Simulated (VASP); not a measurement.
A run of VASP 6.6.1 is set up as follows.

File INCAR:

```
PREC     = Accurate       # precision mode
ENCUT    = 520            # plane-wave cutoff, eV
EDIFF    = 1E-8           # SCF threshold, eV
ISMEAR   = -5             # smearing method
SIGMA    = 0.1            # smearing width, eV
LREAL    = F              # projectors in reciprocal space
LASPH    = T              # aspherical terms in the spheres
NELM     = 80             # most SCF steps
ALGO     = Normal         # electronic algorithm
ISIF     = 2              # what is computed and relaxed
LWAVE    = F              # write WAVECAR
LCHARG   = F              # write CHGCAR
GGA      = PE             # functional
LEFG     = T            
NBANDS   = 14             # bands
```

File KPOINTS:

```
Automatic mesh
0
Gamma
  11 11 11
```

The input POSCAR:

```
LiSc
1.0
    3.4353677092      0.0000000000      0.0000000000
    0.0000000000      3.4353677092      0.0000000000
    0.0000000000      0.0000000000      3.5911129597
Li Sc
1 1
Direct
    0.0000000000      0.0000000000      0.0000000000
    0.5000000000      0.5000000000      0.5000000000
```

Potentials or basis: VASP PAW PBE potentials, release 64 (Li_sv, Sc_sv).

The run is started by

```bash
$ cat potpaw_PBE.64/Li_sv/POTCAR potpaw_PBE.64/Sc_sv/POTCAR > POTCAR
$ mpirun -np 1 vasp_std > vasp.out
```

**Question.** What does it give for the band gap on the k mesh?

**Answer.** Zero (bands 7 and 8 overlap by 0.79 eV).

Electric field gradients, principal values (V/Å²):
| atom | least | middle | greatest (by size) |
| --- | --- | --- | --- |
| 1 Li | 0.016 | 0.016 | -0.032 |
| 2 Sc | 1.395 | 1.395 | -2.791 |

Caveat: without QUAD_EFG the Cq values of the log hold for a quadrupole moment of 1 mb, not for the nuclei.

The VASP run behind this (2 atoms in its input) took 48 s of wall time on one MPI rank of Intel Xeon Platinum 8488C (Sapphire Rapids). The host was shared with other jobs.
